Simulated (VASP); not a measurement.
# NaCl (I4/mmm) in VASP: single point with HSE06

Aim: the single point of NaCl with HSE06.

All numbers are computed with VASP 6.6.1; they aren't measurements. Logs are shortened: lines on timing, memory, paths and dates and some standing lists are left out, and cuts for length are marked.

### 1 The cell of the first run

Symmetry: I4/mmm, No. 139, tetragonal system. The conventional cell has a = 3.904 Å, b = 3.904 Å, c = 5.647 Å, α = 90.00°, β = 90.00°, γ = 90.00°. Na (site symmetry 4/mmm) has 6 Cl at 2.76 to 2.82 Å within 3.6 Å. Cl (site symmetry 4/mmm) has 6 Na at 2.76 to 2.82 Å within 3.6 Å.

### 2 Single point, HSE06 (epitaxial xy strain -1.5%)

Contents of POSCAR:

```
NaCl
1.0
    0.0000000000      2.7606583272      2.8237190504
    2.7606583272      0.0000000000      2.8237190504
    2.7606583272      2.7606583272      0.0000000000
Na Cl
1 1
Direct
    0.0000000000      0.0000000000      0.0000000000
    0.5000000000      0.5000000000      0.5000000000
```

Contents of INCAR.step1:

```
PREC     = Accurate       # precision mode
ENCUT    = 520            # plane-wave cutoff, eV
EDIFF    = 1E-5           # SCF threshold, eV
ISMEAR   = 0              # smearing method
SIGMA    = 0.01           # smearing width, eV
LREAL    = False          # projectors in reciprocal space
LASPH    = True           # aspherical terms in the spheres
NELM     = 60             # most SCF steps
ALGO     = Normal         # electronic algorithm
ISIF     = 2              # what is computed and relaxed
LWAVE    = True           # write WAVECAR
LCHARG   = False          # write CHGCAR
GGA      = PE             # functional
NBANDS   = 14             # bands
```

Contents of INCAR.step2:

```
PREC     = Accurate       # precision mode
ENCUT    = 520            # plane-wave cutoff, eV
EDIFF    = 1E-6           # SCF threshold, eV
ISMEAR   = 0              # smearing method
SIGMA    = 0.01           # smearing width, eV
LREAL    = False          # projectors in reciprocal space
LASPH    = True           # aspherical terms in the spheres
NELM     = 60             # most SCF steps
ALGO     = Normal         # electronic algorithm
ISIF     = 2              # what is computed and relaxed
LWAVE    = False          # write WAVECAR
LCHARG   = False          # write CHGCAR
GGA      = PE             # functional
LHFCALC  = True           # exact exchange
HFSCREEN = 0.2079         # screening, 1/A
PRECFOCK = Normal       
ISTART   = 1            
NBANDS   = 14             # bands
```

Contents of KPOINTS:

```
Automatic mesh
0
Gamma
  6 6 6
```

Potentials or basis: VASP PAW PBE potentials, release 64 (Na_pv, Cl).

Run with:

```bash
cat potpaw_PBE.64/Na_pv/POTCAR potpaw_PBE.64/Cl/POTCAR > POTCAR
cp INCAR.step1 INCAR
mpirun -np 1 vasp_std > vasp.out
cp INCAR.step2 INCAR
mpirun -np 1 vasp_std > vasp.out
```

OUTCAR:

```text
PREC = Accurate
   ENCUT = 520
   EDIFF = 1E-6
   ISMEAR = 0
   LREAL = False
   LASPH = True
   NELM = 60
   ISIF = 2
   GGA = PE
   LHFCALC = True
   HFSCREEN = 0.2079
   PRECFOCK = Normal
   ISTART = 1

 ion  position               nearest neighbor table
   1  0.000  0.000  0.000-
   2  0.500  0.500  0.500-

  LATTYP: Found a body centered tetragonal cell.
 ALAT       =     3.9041604474
 C/A-ratio  =     1.4465179331

  Lattice vectors:

 A1 = (  -2.7606583272,   0.0000000000,   2.8237190504)
 A2 = (   2.7606583272,   0.0000000000,   2.8237190504)
 A3 = (   0.0000000000,   2.7606583272,  -2.8237190504)

Analysis of symmetry for initial positions (statically):
=====================================================================
 Subroutine PRICEL returns:
 Original cell was already a primitive cell.

 Routine SETGRP: Setting up the symmetry group for a
 body centered tetragonal supercell.

 Subroutine GETGRP returns: Found 16 space group operations
 (whereof 16 operations were pure point group operations)
 out of a pool of 16 trial point group operations.

The static configuration has the point symmetry D_4h.

Analysis of symmetry for dynamics (positions and initial velocities):
=====================================================================
 Subroutine PRICEL returns:
 Original cell was already a primitive cell.

 Routine SETGRP: Setting up the symmetry group for a
 body centered tetragonal supercell.

 Subroutine GETGRP returns: Found 16 space group operations
 (whereof 16 operations were pure point group operations)
 out of a pool of 16 trial point group operations.

The dynamic configuration has the point symmetry D_4h.

 Subroutine INISYM returns: Found 16 space group operations
 (whereof 16 operations are pure point group operations),
 and found     1 'primitive' translations

----------------------------------------------------------------------------------------

                                     Primitive cell

  volume of cell :      43.0404

  direct lattice vectors                    reciprocal lattice vectors
     0.000000000  2.760658327  2.823719050    -0.181116220  0.181116220  0.177071441
     2.760658327  0.000000000  2.823719050     0.181116220 -0.181116220  0.177071441
     2.760658327  2.760658327  0.000000000     0.181116220  0.181116220 -0.177071441

  length of vectors
[... 99 lines left out ...]
   IALGO  =     38    algorithm
   IMIX   =      1    mixing-type and parameters
     AMIX     =   0.40;   BMIX     =  1.00
     AMIX_MAG =   1.60;   BMIX_MAG =  1.00
  volume/ion in A,a.u.               =      21.52       145.23
  Fermi-wavevector in a.u.,A,eV,Ry     =   1.125879  2.127604 17.246808  1.267605
  Thomas-Fermi vector in A             =   2.262559
   LORBIT       =      0    0 simple, 1 ext, 2 COOP (PROOUT), +10 PAW based schemes
   GGA     = PE    functional components
   LHFCALC =     T    Hartree Fock is set to
   PRECFOCK=normal    Normal, Fast or Accurate (Low or Medium for compatibility)
   ENCUT4O =  -1.0   cutoff for four orbital integrals eV
   NKREDX  =     1    reduce k-point grid by
   NKREDY  =     1    reduce k-point grid by
   NKREDZ  =     1    reduce k-point grid by
   AEXX    =    0.2500 exact exchange contribution
   HFSCREEN=    0.2079 screening length (either q_TF or 0.3 A-1)
   HFSCREENC=   0.2079 screening length for correlation (either q_TF or 0.3 A-1)
   ENCUTFOCK=  -1.0 apply spherical cutoff to Coloumb kernel
   IVDW    =     0    specifies the selected vdW correction
   LEPSILON=     F    determine dielectric tensor
   LRPA    =     F    only Hartree local field effects (RPA)
 non-spin polarized calculation
 Gauss-broadening in eV      SIGMA  =   0.01
  energy-cutoff  :      520.00
  volume of cell :       43.04
 maximum number of plane-waves:      1179
 NGX is ok and might be reduce to    30

 number of electron      14.0000012 magnetization

 Free energy of the ion-electron system (eV)
  ---------------------------------------------------
  ext. energy  EPLUGINS =         0.00000000
  ---------------------------------------------------
  free energy    TOTEN  =        -7.86661938 eV

  energy without entropy =       -7.86661938  energy(sigma->0) =       -7.86661938

 E-fermi :  -1.3480     XC(G=0):  -6.9384

 val. band max:       -1.4717793959   @ k =   0.0000   0.0000   0.0000
 cond. band min:       5.1654956123   @ k =   0.0000   0.0000   0.0000
 fundamental gap:      6.6372750082
 Fermi energy:        -1.3479640635

 k-point     1 :       0.0000    0.0000    0.0000
  band No.  band energies     occupation
      1     -24.2859      2.00000
      2     -24.2844      2.00000
      3     -24.2844      2.00000
      4     -15.4374      2.00000
      5      -1.4889      2.00000
      6      -1.4889      2.00000
      7      -1.4718      2.00000
      8       5.1655      0.00000
      9      11.0717      0.00000
     10      11.2474      0.00000
     11      11.2474      0.00000
     12      13.4169      0.00000
     13      13.7206      0.00000
     14      14.9675      0.00000
[... 377 lines left out ...]
      1     -24.3065      2.00000
      2     -24.2961      2.00000
      3     -24.2927      2.00000
      4     -14.9774      2.00000
      5      -3.2390      2.00000
      6      -2.3887      2.00000
      7      -2.0936      2.00000
      8       8.0440      0.00000
      9       8.6161      0.00000
     10      10.9015      0.00000
     11      13.4142      0.00000
     12      14.5617      0.00000
     13      16.7660      0.00000
     14      17.7388      0.00000

 [... further k-points ...]

------------------------ aborting loop because EDIFF is reached ----------------------------------------

  FORCE on cell =-STRESS in cart. coord.  units (eV):
  Direction    XX          YY          ZZ          XY          YZ          ZX
  --------------------------------------------------------------------------------------
  -------------------------------------------------------------------------------------
  Total        0.4814077      0.4814077      0.1808855      0.0000000      0.0000000     -0.0000000
  in kB       17.9203642     17.9203642      6.7334478      0.0000000      0.0000000     -0.0000000
  external PRESSURE =      14.1913921 kB  Pullay stress =       0.0000000 kB

 VOLUME and BASIS-vectors are now :
 -----------------------------------------------------------------------------
  energy-cutoff  :      520.00
  volume of cell :       43.04
      direct lattice vectors                 reciprocal lattice vectors
     0.000000000  2.760658327  2.823719050    -0.181116220  0.181116220  0.177071441
     2.760658327  0.000000000  2.823719050     0.181116220 -0.181116220  0.177071441
     2.760658327  2.760658327  0.000000000     0.181116220  0.181116220 -0.177071441

 POSITION                                       TOTAL-FORCE (eV/Angst)
 -----------------------------------------------------------------------------------
      0.00000      0.00000      0.00000         0.000000      0.000000     -0.000000
      2.76066      2.76066      2.82372         0.000000      0.000000      0.000000
 -----------------------------------------------------------------------------------
    total drift:                                0.000000     -0.000000     -0.000001

  FREE ENERGIE OF THE ION-ELECTRON SYSTEM (eV)
  ---------------------------------------------------
  free  energy   TOTEN  =        -7.8666193827 eV

  energy  without entropy=       -7.8666193827  energy(sigma->0) =       -7.86661938
```

OSZICAR.step1:

```text
N       E                     dE             d eps       ncg     rms          rms(c)
DAV:   1     0.103076803151E+03    0.10308E+03   -0.70130E+03   846   0.102E+03
DAV:   2     0.150914276628E+01   -0.10157E+03   -0.92432E+02   914   0.271E+02
DAV:   3    -0.681525901475E+01   -0.83244E+01   -0.82719E+01  1080   0.734E+01
DAV:   4    -0.694574207761E+01   -0.13048E+00   -0.13043E+00   972   0.976E+00
DAV:   5    -0.694843024888E+01   -0.26882E-02   -0.26876E-02  1110   0.144E+00    0.217E+00
DAV:   6    -0.676311425682E+01    0.18532E+00   -0.30495E-01  1014   0.329E+00    0.162E+00
DAV:   7    -0.675157298789E+01    0.11541E-01   -0.81744E-02  1134   0.167E+00    0.111E+00
DAV:   8    -0.675695560903E+01   -0.53826E-02   -0.96193E-03   954   0.855E-01    0.307E-01
DAV:   9    -0.675683404928E+01    0.12156E-03   -0.22307E-04  1038   0.116E-01    0.160E-01
DAV:  10    -0.675693924935E+01   -0.10520E-03   -0.28481E-04  1008   0.139E-01    0.628E-02
DAV:  11    -0.675692973057E+01    0.95188E-05   -0.19018E-05  1032   0.419E-02
   1 F= -.67569297E+01 E0= -.67569297E+01  d E =-.272337E-34
```

Run time: 40 min. Hardware: 1 thread of Intel Xeon Platinum 8375C at 2.90GHz (Ice Lake), shared host; peak memory 0.28 GiB.

Results:

```yaml
Free_energy: -7.8666 eV
Pressure: 1.4 GPa
Band_gap_on_the_k_mesh: 6.64 eV
```

Stress tensor (GPa, compression positive):
```
1.79 0.00 0.00
0.00 1.79 0.00
0.00 0.00 0.67
```

Levels at points of the mesh, in eV from the valence-band top:
| k point | band 4 | band 5 | band 6 | band 7 | band 8 | band 9 | band 10 | band 11 |
| --- | --- | --- | --- | --- | --- | --- | --- | --- |
| (0.00, 0.00, 0.00) | -13.97 | -0.02 | -0.02 | 0.00 | 6.64 | 12.54 | 12.72 | 12.72 |
| (0.50, 0.00, 0.00) | -13.56 | -2.19 | -0.34 | -0.30 | 8.69 | 12.48 | 12.59 | 12.72 |
| (0.50, 0.50, 0.00) | -13.51 | -1.92 | -0.66 | -0.66 | 9.12 | 9.43 | 13.05 | 16.97 |
| (0.50, 0.00, 0.50) | -13.49 | -1.91 | -0.76 | -0.68 | 9.10 | 9.34 | 13.27 | 16.64 |

Caveat: the cell differs from its parent crystal (epitaxial xy strain -1.5%); the PAW data sets were made with another functional, which shifts forces and pressure a little.
